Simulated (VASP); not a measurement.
Wanted: the native input for a VASP 6.6.1 run.

| Item | Value |
| --- | --- |
| Task | single point |
| Functional | PBEsol |
| Potentials or basis | VASP PAW PBE potentials, release 64 (Hg, Te) |
| Cutoff | 520 eV |
| k mesh | 6 × 6 × 5 |
| Occupations | fermi-dirac, width 0.05 eV |
| Spin | no spin polarisation |
| Dipole correction | no |
| Further INCAR settings | ALGO = Normal; EDIFF = 1e-06; NBANDS = 26 |

The structure of HgTe lies in POSCAR:

```
HgTe
1.0
    2.9925180000     -3.4669290000      0.0000000000
    2.9925180000      3.4669290000      0.0000000000
    0.0000000000      0.0000000000      5.7981570000
Hg Te
2 2
Direct
    0.6498880000      0.3522110000      0.2496230000
    0.3403010000      0.6576590000      0.7548350000
    0.2171920000      0.7869520000      0.2560250000
    0.7922270000      0.2265680000      0.7529870000
```

This cell differs from its parent crystal: atoms moved at random.

These files were run (other wordings do the same):

INCAR

```
SYSTEM = HgTe
PREC = Accurate
ENCUT = 520
EDIFF = 1E-6
ISMEAR = -1
SIGMA = 0.05
LREAL = .FALSE.
LASPH = .TRUE.
NELM = 100
ALGO = Normal
ISIF = 2
LWAVE = .FALSE.
LCHARG = .FALSE.
GGA = PS
NBANDS = 26
```

KPOINTS

```
regular mesh
0
G
  6 6 5
  0 0 0
```

Potentials or basis: VASP PAW PBE potentials, release 64 (Hg, Te).

The run is started by

```bash
$ cat potpaw_PBE.64/Hg/POTCAR potpaw_PBE.64/Te/POTCAR > POTCAR
$ mpirun -np 1 vasp_std > vasp.out
```

It gave:

```yaml
Pressure: -3.2 GPa
Largest_force: 0.269 eV/Å
Band_gap_on_the_k_mesh: zero (bands 18 and 19 overlap by 1.97 eV)
```

Caveat: the cell differs from its parent crystal (atoms moved at random); the cell stands under tension; the PAW data sets were made with another functional, which shifts forces and pressure a little; spin-orbit coupling is left out, which moves the levels of the heavy elements.

It took 110 s on 1 thread of Intel(R) Xeon(R) 6975P-C (Granite Rapids), on a shared host, peak memory 0.4 GiB.
